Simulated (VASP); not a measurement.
# InSb (Imm2) in VASP: further runs

InSb is run at these levels: r2SCAN; tasks: single point.

Everything below comes from runs of VASP 6.6.1. Logs are shortened: lines on timing, memory, paths and dates and some standing lists are left out, and cuts for length are marked.

## 1. The cell of the first run

It takes space group Imm2 (No. 44, orthorhombic). Conventional cell: a = 4.609 Å, b = 4.683 Å, c = 6.622 Å, α = 90.00°, β = 90.00°, γ = 90.00°. In (site symmetry mm2) has 4 Sb at 2.85 to 2.86 Å within 3.8 Å. Within 3.8 Å of Sb (site symmetry mm2) lie 4 In at 2.85 to 2.86 Å.

## 2. Single point, r2SCAN (strained cell)

Contents of POSCAR:

```
InSb
1.0
   -0.0262273246      3.2849724108      3.3111997354
    3.2849724108     -0.0262273246      3.3111997354
    3.2587450861      3.2587450861      0.0000000000
In Sb
1 1
Direct
   -0.0012502682     -0.0012502682      0.0012502682
    0.2512502682      0.2512502682      0.2487497318
```

Contents of INCAR.step1:

```
ALGO = Normal ; EDIFF = 1E-5
ENCUT = 550 ; GGA = PE
GGA_COMPAT = False ; ISMEAR = 0
LASPH = True ; LCHARG = False
LREAL = False ; LWAVE = True
NBANDS = 16 ; NELM = 120
PREC = Accurate ; SIGMA = 0.1
```

Contents of INCAR.step2:

```
ALGO = Normal ; EDIFF = 1E-6
ENCUT = 550 ; GGA_COMPAT = False
ISIF = 2 ; ISMEAR = 0
ISTART = 1 ; LASPH = True
LCHARG = False ; LMIXTAU = True
LREAL = False ; LWAVE = False
METAGGA = R2SCAN ; NBANDS = 16
NELM = 120 ; PREC = Accurate
SIGMA = 0.1
```

Contents of KPOINTS:

```
k-points
0
Gamma
  10 10 10
```

Potentials or basis: VASP PAW PBE potentials, release 64 (In_d, Sb).

Command:

```console
$ cat potpaw_PBE.64/In_d/POTCAR potpaw_PBE.64/Sb/POTCAR > POTCAR
$ cp INCAR.step1 INCAR
$ mpirun -np 1 vasp_std > vasp.out
$ cp INCAR.step2 INCAR
$ mpirun -np 1 vasp_std > vasp.out
```

OUTCAR:

```text
EDIFF = 1E-6
   ENCUT = 550
   ISIF = 2
   ISMEAR = 0
   ISTART = 1
   LASPH = True
   LREAL = False
   METAGGA = R2SCAN
   NELM = 120
   PREC = Accurate

 ion  position               nearest neighbor table
   1  0.999  0.999  0.001-   2 2.85   2 2.85   2 2.86   2 2.86
   2  0.251  0.251  0.249-   1 2.85   1 2.85   1 2.86   1 2.86

  LATTYP: Found a body centered orthorhombic cell.
 ALAT       =     4.6085614971
 B/A-ratio  =     1.0160965795
 C/A-ratio  =     1.4369775634

  Lattice vectors:

 A1 = (   0.0262273246,  -3.2849724108,  -3.3111997354)
 A2 = (  -0.0262273247,   3.2849724107,  -3.3111997354)
 A3 = (   3.2849724108,  -0.0262273246,   3.3111997354)

Analysis of symmetry for initial positions (statically):
=====================================================================
 Subroutine PRICEL returns:
 Original cell was already a primitive cell.

 Routine SETGRP: Setting up the symmetry group for a
 body centered orthorhombic supercell.

 Subroutine GETGRP returns: Found  4 space group operations
 (whereof  4 operations were pure point group operations)
 out of a pool of  8 trial point group operations.

The static configuration has the point symmetry C_2v.

Analysis of symmetry for dynamics (positions and initial velocities):
=====================================================================
 Subroutine PRICEL returns:
 Original cell was already a primitive cell.

 Routine SETGRP: Setting up the symmetry group for a
 body centered orthorhombic supercell.

 Subroutine GETGRP returns: Found  4 space group operations
 (whereof  4 operations were pure point group operations)
 out of a pool of  8 trial point group operations.

The dynamic configuration has the point symmetry C_2v.

 Subroutine INISYM returns: Found  4 space group operations
 (whereof  4 operations are pure point group operations),
 and found     1 'primitive' translations

----------------------------------------------------------------------------------------

                                     Primitive cell

  volume of cell :      71.4580

  direct lattice vectors                    reciprocal lattice vectors
    -0.026227325  3.284972411  3.311199735    -0.151002670  0.151002670  0.151002670
     3.284972411 -0.026227325  3.311199735     0.151002670 -0.151002670  0.151002670
     3.258745086  3.258745086  0.000000000     0.153433296  0.153433296 -0.151002670

  length of vectors
     4.664308663  4.664308663  4.608561497     0.261544296  0.261544296  0.264358391

  position of ions in fractional coordinates (direct lattice)
     0.998749732  0.998749732  0.001250268
     0.251250268  0.251250268  0.248749732

  ion indices of the primitive-cell ions
   primitive index   ion index
                 1           1
                 2           2

----------------------------------------------------------------------------------------

 KPOINTS: k-points

Automatic generation of k-mesh.
 Grid dimensions read from file:
 generate k-points for:   10   10   10

 Generating k-lattice:

  Cartesian coordinates                     Fractional coordinates (reciprocal lattice)
    -0.015100267  0.015100267  0.015100267     0.100000000  0.000000000  0.000000000
     0.015100267 -0.015100267  0.015100267     0.000000000  0.100000000  0.000000000
     0.015343330  0.015343330 -0.015100267    -0.000000000 -0.000000000  0.100000000

  Length of vectors
     0.026154430  0.026154430  0.026435839

  Shift w.r.t. Gamma in fractional coordinates (k-lattice)
     0.000000000  0.000000000  0.000000000

 Subroutine IBZKPT returns following result:
 ===========================================

 Found    171 irreducible k-points:

 Following reciprocal coordinates:
            Coordinates               Weight
  0.000000  0.000000  0.000000      1.000000
  0.100000 -0.000000  0.000000      4.000000
  0.200000 -0.000000  0.000000      4.000000
  0.300000  0.000000  0.000000      4.000000
  0.400000 -0.000000  0.000000      4.000000
  0.500000 -0.000000  0.000000      2.000000
[... 16 lines left out ...]
  0.300000  0.300000  0.000000      2.000000
  0.400000  0.300000  0.000000      4.000000
 [... further k-points ...]
   k-points           NKPTS =    171   k-points in BZ     NKDIM =    171   number of bands    NBANDS=     16
   number of dos      NEDOS =    301   number of ions     NIONS =      2
   total plane-waves  NPLWV =  46656
   dimension x,y,z NGX =    36 NGY =   36 NGZ =   36
   dimension x,y,z NGXF=    72 NGYF=   72 NGZF=   72
   ions per type =               1   1
   NGX,Y,Z   is equivalent  to a cutoff of  12.83, 12.83, 12.99 a.u.
   NGXF,Y,Z  is equivalent  to a cutoff of  25.66, 25.66, 25.97 a.u.
 SYSTEM =  unknown system
   PREC   = accura    normal or accurate (medium, high low for compatibility)
   ISTART =      1    job   : 0-new  1-cont  2-samecut
   ICHARG =      0    charge: 1-file 2-atom 10-const
   ISPIN  =      1    spin polarized calculation?
   LNONCOLLINEAR =      F non collinear calculations
   LSORBIT =      F    spin-orbit coupling
   LASPH  =      T    aspherical Exc in radial PAW
   ENCUT  =  550.0 eV  40.42 Ry    6.36 a.u.   8.92  8.92  8.81*2*pi/ulx,y,z
   NELM   =    120;   NELMIN=  2; NELMDL=  0     # of ELM steps
   EDIFF  = 0.1E-05   stopping-criterion for ELM
   LREAL  =      F    real-space projection
   EDIFFG = 0.1E-04   stopping-criterion for IOM
   NSW    =      0    number of steps for IOM
   IBRION =     -1    ionic relax: 0-MD 1-quasi-New 2-CG
   NFREE  =      0    steps in history (QN), initial steepest desc. (CG)
   ISIF   =      2    stress and relaxation
   ISYM   =      2    0-nonsym 1-usesym 2-fastsym
   POTIM  = 0.5000    time-step for ionic-motion
   TEBEG  =    0.0;   TEEND  =   0.0 temperature during run
   PSTRESS=    0.0 pullay stress
   NELECT =      18.0000    total number of electrons
   NUPDOWN=      -1.0000    fix difference up-down
   EMIN   =  10.00;   EMAX   =-10.00  energy-range for DOS
   EFERMI =   0.00;   METHOD = LEGACY
   ISMEAR =     0;   SIGMA  =   0.10  broadening in eV -4-tet -1-fermi 0-gaus
   EFERMI_NEDOS =   21; number of points for ismear=-14 and -15
   IALGO  =     38    algorithm
   IMIX   =      4    mixing-type and parameters
     AMIX     =   0.40;   BMIX     =  1.00
     AMIX_MAG =   1.60;   BMIX_MAG =  1.00
[... 38 lines left out ...]
      3     -10.5905      2.00000
      4     -10.5052      2.00000
      5     -10.5038      2.00000
      6      -6.3989      2.00000
[... 8 lines left out ...]
     15      12.9495      0.00000
     16      13.0709      0.00000

 k-point     2 :       0.1000   -0.0000    0.0000
  band No.  band energies     occupation
      1     -10.5955      2.00000
      2     -10.5901      2.00000
      3     -10.5900      2.00000
      4     -10.5053      2.00000
      5     -10.5039      2.00000
      6      -6.3106      2.00000
[... 8 lines left out ...]
     15      12.3772      0.00000
     16      12.5068      0.00000

 k-point     3 :       0.2000   -0.0000    0.0000
  band No.  band energies     occupation
      1     -10.6054      2.00000
      2     -10.5854      2.00000
      3     -10.5854      2.00000
      4     -10.5053      2.00000
      5     -10.5040      2.00000
      6      -6.0565      2.00000
[... 8 lines left out ...]
     15      11.9922      0.00000
     16      12.1277      0.00000

 k-point     4 :       0.3000    0.0000    0.0000
  band No.  band energies     occupation
      1     -10.6176      2.00000
      2     -10.5800      2.00000
      3     -10.5799      2.00000
      4     -10.5049      2.00000
      5     -10.5037      2.00000
      6      -5.6786      2.00000
[... 8 lines left out ...]
     15      12.2343      0.00000
     16      12.3705      0.00000

 k-point     5 :       0.4000   -0.0000    0.0000
  band No.  band energies     occupation
      1     -10.6274      2.00000
      2     -10.5761      2.00000
      3     -10.5759      2.00000
      4     -10.5042      2.00000
      5     -10.5031      2.00000
      6      -5.2852      2.00000
[... 8 lines left out ...]
     15      13.0823      0.00000
     16      13.2153      0.00000

 k-point     6 :       0.5000   -0.0000    0.0000
  band No.  band energies     occupation
      1     -10.6311      2.00000
      2     -10.5747      2.00000
      3     -10.5745      2.00000
      4     -10.5038      2.00000
      5     -10.5027      2.00000
      6      -5.0989      2.00000
[... 8 lines left out ...]
     15      13.9096      0.00000
     16      14.0569      0.00000

 k-point     7 :       0.1000    0.1000    0.0000
  band No.  band energies     occupation
      1     -10.6004      2.00000
      2     -10.5883      2.00000
      3     -10.5867      2.00000
      4     -10.5049      2.00000
      5     -10.5044      2.00000
      6      -6.2802      2.00000
[... 8 lines left out ...]
     15      11.6374      0.00000
     16      13.1751      0.00000

 k-point     8 :       0.2000    0.1000    0.0000
  band No.  band energies     occupation
      1     -10.6090      2.00000
      2     -10.5836      2.00000
      3     -10.5829      2.00000
      4     -10.5061      2.00000
      5     -10.5037      2.00000
      6      -6.0798      2.00000
[... 8 lines left out ...]
     15      12.0435      0.00000
     16      12.8952      0.00000

 k-point     9 :       0.3000    0.1000    0.0000
  band No.  band energies     occupation
      1     -10.6195      2.00000
      2     -10.5786      2.00000
      3     -10.5781      2.00000
      4     -10.5065      2.00000
      5     -10.5031      2.00000
      6      -5.7387      2.00000
[... 8 lines left out ...]
     15      12.4163      0.00000
     16      12.9554      0.00000
[... 172 lines left out ...]
 k-point    19 :       0.5000    0.2000    0.0000
  band No.  band energies     occupation
      1     -10.6408      2.00000
      2     -10.5674      2.00000
      3     -10.5667      2.00000
      4     -10.5087      2.00000
      5     -10.5020      2.00000
      6      -4.9394      2.00000
[... 8 lines left out ...]
     15      14.0005      0.00000
     16      14.1766      0.00000

 k-point    20 :      -0.4000    0.2000    0.0000
  band No.  band energies     occupation
      1     -10.6391      2.00000
      2     -10.5683      2.00000
      3     -10.5681      2.00000
      4     -10.5063      2.00000
      5     -10.5041      2.00000
      6      -4.8916      2.00000
[... 8 lines left out ...]
     15      12.9010      0.00000
     16      13.6982      0.00000

 k-point    21 :      -0.3000    0.2000    0.0000
  band No.  band energies     occupation
      1     -10.6326      2.00000
      2     -10.5722      2.00000
      3     -10.5707      2.00000
      4     -10.5062      2.00000
      5     -10.5042      2.00000
      6      -5.1641      2.00000
[... 8 lines left out ...]
     15      12.7418      0.00000
     16      14.0985      0.00000

 k-point    22 :      -0.2000    0.2000    0.0000
  band No.  band energies     occupation
      1     -10.6228      2.00000
      2     -10.5780      2.00000
      3     -10.5748      2.00000
      4     -10.5072      2.00000
      5     -10.5031      2.00000
      6      -5.5464      2.00000
[... 8 lines left out ...]
     15      13.0484      0.00000
     16      13.5103      0.00000

 k-point    23 :       0.3000    0.3000    0.0000
  band No.  band energies     occupation
      1     -10.6407      2.00000
      2     -10.5667      2.00000
      3     -10.5642      2.00000
      4     -10.5135      2.00000
      5     -10.4997      2.00000
      6      -5.4080      2.00000
[... 8 lines left out ...]
     15      13.9902      0.00000
     16      14.3814      0.00000

 k-point    24 :       0.4000    0.3000    0.0000
  band No.  band energies     occupation
      1     -10.6487      2.00000
      2     -10.5619      2.00000
      3     -10.5599      2.00000
      4     -10.5150      2.00000
      5     -10.4990      2.00000
      6      -5.0768      2.00000
[... 8 lines left out ...]
     15      14.4395      0.00000
     16      14.7771      0.00000

 [... further k-points ...]

------------------------ aborting loop because EDIFF is reached ----------------------------------------

  FORCE on cell =-STRESS in cart. coord.  units (eV):
  Direction    XX          YY          ZZ          XY          YZ          ZX
  --------------------------------------------------------------------------------------
  -------------------------------------------------------------------------------------
  Total       -0.2250269     -0.2250269     -0.3344141      0.2063720     -0.0000000     -0.0000000
  in kB       -5.0453794     -5.0453794     -7.4979762      4.6271152     -0.0000000     -0.0000000
  external PRESSURE =      -5.8629117 kB  Pullay stress =       0.0000000 kB

 VOLUME and BASIS-vectors are now :
 -----------------------------------------------------------------------------
  energy-cutoff  :      550.00
  volume of cell :       71.46
      direct lattice vectors                 reciprocal lattice vectors
    -0.026227325  3.284972411  3.311199735    -0.151002670  0.151002670  0.151002670
     3.284972411 -0.026227325  3.311199735     0.151002670 -0.151002670  0.151002670
     3.258745086  3.258745086  0.000000000     0.153433296  0.153433296 -0.151002670

 POSITION                                       TOTAL-FORCE (eV/Angst)
 -----------------------------------------------------------------------------------
      3.25875      3.25875      6.61412        -0.000000     -0.000000     -0.000185
      1.62937      1.62937      1.66388         0.000000      0.000000      0.000185
 -----------------------------------------------------------------------------------
    total drift:                               -0.000000     -0.000000      0.000440

  FREE ENERGIE OF THE ION-ELECTRON SYSTEM (eV)
  ---------------------------------------------------
  free  energy   TOTEN  =       -48.7645869047 eV

  energy  without entropy=      -48.7643989404  energy(sigma->0) =      -48.76449292
```

It took 19 min on 1 thread of Oxide Virtual Turin-like, shared host; peak memory 0.36 GiB.

Results:

| Quantity | Value |
| --- | --- |
| Free energy | -48.7646 eV |
| Pressure | -0.6 GPa |
| Band gap on the k mesh | 0.08 eV |

Stress tensor (GPa, compression positive):
```
-0.50  0.46  0.00
 0.46 -0.50  0.00
 0.00  0.00 -0.75
```

Caveat: the cell differs from its parent crystal (strained cell); semilocal functionals underestimate gaps, and a narrow one can read as zero; the PAW data sets were made with another functional, which shifts forces and pressure a little; spin-orbit coupling is left out, which moves the levels of the heavy elements.

## 3. Single point, r2SCAN (strained cell)

Contents of POSCAR:

```
InSb
1.0
   -0.0264861229      3.2847136125      3.3111997354
    3.2847136125     -0.0264861229      3.3111997354
    3.2582274895      3.2582274895      0.0000000000
In Sb
1 1
Direct
   -0.0012502682     -0.0012502682      0.0012502682
    0.2512502682      0.2512502682      0.2487497318
```

Contents of INCAR.step1:

```
PREC = Accurate
ENCUT = 550
ISMEAR = 0
SIGMA = 0.1
LREAL = False
LASPH = True
NELM = 120
NBANDS = 16
GGA = PE
ALGO = Normal
EDIFF = 1E-5
LWAVE = True
LCHARG = False
GGA_COMPAT = False
```

Contents of INCAR.step2:

```
PREC = Accurate
ENCUT = 550
EDIFF = 1E-6
ISMEAR = 0
SIGMA = 0.1
LREAL = False
LASPH = True
NELM = 120
ALGO = Normal
ISIF = 2
LWAVE = False
LCHARG = False
METAGGA = R2SCAN
LMIXTAU = True
NBANDS = 16
ISTART = 1
GGA_COMPAT = False
```

Contents of KPOINTS:

```
regular mesh
0
Gamma
  10 10 10
```

Potentials or basis: VASP PAW PBE potentials, release 64 (In_d, Sb).

Command:

```console
$ cat potpaw_PBE.64/In_d/POTCAR potpaw_PBE.64/Sb/POTCAR > POTCAR
$ cp INCAR.step1 INCAR
$ mpirun -np 1 vasp_std > vasp.out
$ cp INCAR.step2 INCAR
$ mpirun -np 1 vasp_std > vasp.out
```

It took 16 min on 1 thread of Oxide Virtual Turin-like, shared host; peak memory 0.35 GiB.

The run converged. Its results:

```
Free energy            : -48.7646 eV
Pressure               : -0.6 GPa
Band gap on the k mesh : 0.08 eV
```

Stress tensor (GPa, compression positive):
```
-0.50  0.47  0.00
 0.47 -0.50  0.00
 0.00  0.00 -0.74
```

Levels at points of the mesh, in eV from the valence-band top:
```csv
k point,band 7,band 8,band 9,band 10,band 11,band 12
"(0.00, 0.00, 0.00)",-0.08,-0.03,0.00,0.08,3.16,3.25
"(0.50, 0.00, 0.00)",-5.55,-0.98,-0.88,0.81,4.10,4.16
"(0.50, 0.50, 0.00)",-5.87,-2.23,-2.08,1.54,1.77,8.40
"(0.00, 0.00, 0.50)",-5.52,-1.00,-0.99,0.68,4.06,4.08
"(0.50, 0.00, 0.50)",-5.83,-2.20,-2.19,1.56,1.65,8.42
```

Caveat: the cell differs from its parent crystal (strained cell); semilocal functionals underestimate gaps, and a narrow one can read as zero; the PAW data sets were made with another functional, which shifts forces and pressure a little; spin-orbit coupling is left out, which moves the levels of the heavy elements.

## 4. Single point, r2SCAN

POSCAR is that of step 3.

INCAR.step1, as its differences from that of step 3:

```diff
@@ -3,3 +3,3 @@
 ISMEAR = 0
-SIGMA = 0.1
+SIGMA = 0.01
 LREAL = False
```

INCAR.step2, as its differences from that of step 3:

```diff
@@ -4,3 +4,3 @@
 ISMEAR = 0
-SIGMA = 0.1
+SIGMA = 0.01
 LREAL = False
```

KPOINTS is that of step 3.

Command:

```console
$ cat potpaw_PBE.64/In_d/POTCAR potpaw_PBE.64/Sb/POTCAR > POTCAR
$ cp INCAR.step1 INCAR
$ mpirun -np 1 vasp_std > vasp.out
$ cp INCAR.step2 INCAR
$ mpirun -np 1 vasp_std > vasp.out
```

Wall time 15 min (1 thread of Oxide Virtual Turin-like, shared host); peak memory 0.36 GiB.

Results (log left out):

```
Free energy            : -48.7645 eV
Pressure               : -0.6 GPa
Band gap on the k mesh : 0.08 eV
```

Forces in eV/Å, atoms in the order of the input:
```
In   0.000  0.000 -0.003
Sb   0.000  0.000  0.003
```

Stress tensor (GPa, compression positive):
```
-0.50  0.47  0.00
 0.47 -0.50  0.00
 0.00  0.00 -0.74
```

Levels at points of the mesh, in eV from the valence-band top:
| k point | band 5 | band 6 | band 7 | band 8 | band 9 | band 10 | band 11 | band 12 | band 13 | band 14 |
| --- | --- | --- | --- | --- | --- | --- | --- | --- | --- | --- |
| (0.00, 0.00, 0.00) | -14.90 | -10.80 | -0.08 | -0.03 | 0.00 | 0.08 | 3.17 | 3.25 | 3.29 | 6.14 |
| (0.50, 0.00, 0.00) | -14.90 | -9.50 | -5.55 | -0.98 | -0.88 | 0.81 | 4.10 | 4.16 | 6.52 | 8.54 |
| (0.50, 0.50, 0.00) | -14.89 | -8.90 | -5.87 | -2.23 | -2.08 | 1.54 | 1.77 | 8.40 | 8.47 | 9.07 |
| (0.00, 0.00, 0.50) | -14.90 | -9.45 | -5.52 | -1.00 | -0.99 | 0.68 | 4.06 | 4.08 | 6.45 | 8.61 |
| (0.50, 0.00, 0.50) | -14.89 | -8.88 | -5.83 | -2.20 | -2.19 | 1.56 | 1.65 | 8.42 | 8.42 | 9.14 |

Caveat: semilocal functionals underestimate gaps, and a narrow one can read as zero; the PAW data sets were made with another functional, which shifts forces and pressure a little; spin-orbit coupling is left out, which moves the levels of the heavy elements.

## 5. Summary

```csv
cell,smearing,gap on the mesh (eV),pressure (GPa)
"a = 4.664, b = 4.664, c = 4.609 Å, angles 60.4, 60.4, 60.3°, 2 atoms",gaussian 0.1 eV,0.08,-0.6
"a = 4.664, b = 4.664, c = 4.608 Å, angles 60.4, 60.4, 60.3°, 2 atoms",gaussian 0.1 eV,0.08,-0.6
"a = 4.664, b = 4.664, c = 4.608 Å, angles 60.4, 60.4, 60.3°, 2 atoms",gaussian 0.01 eV,0.08,-0.6
```

Alike in all rows: task single point; level r2SCAN; potentials or basis VASP PAW PBE potentials, release 64 (In_d, Sb); no spin polarisation; k mesh 10 × 10 × 10; cutoff (eV) 550.

Caveats: semilocal functionals underestimate gaps, and a narrow one can read as zero; the PAW data sets were made with another functional, which shifts forces and pressure a little; spin-orbit coupling is left out, which moves the levels of the heavy elements.

Total energies depend on the potentials used, so only differences within one code and one set of settings carry meaning.
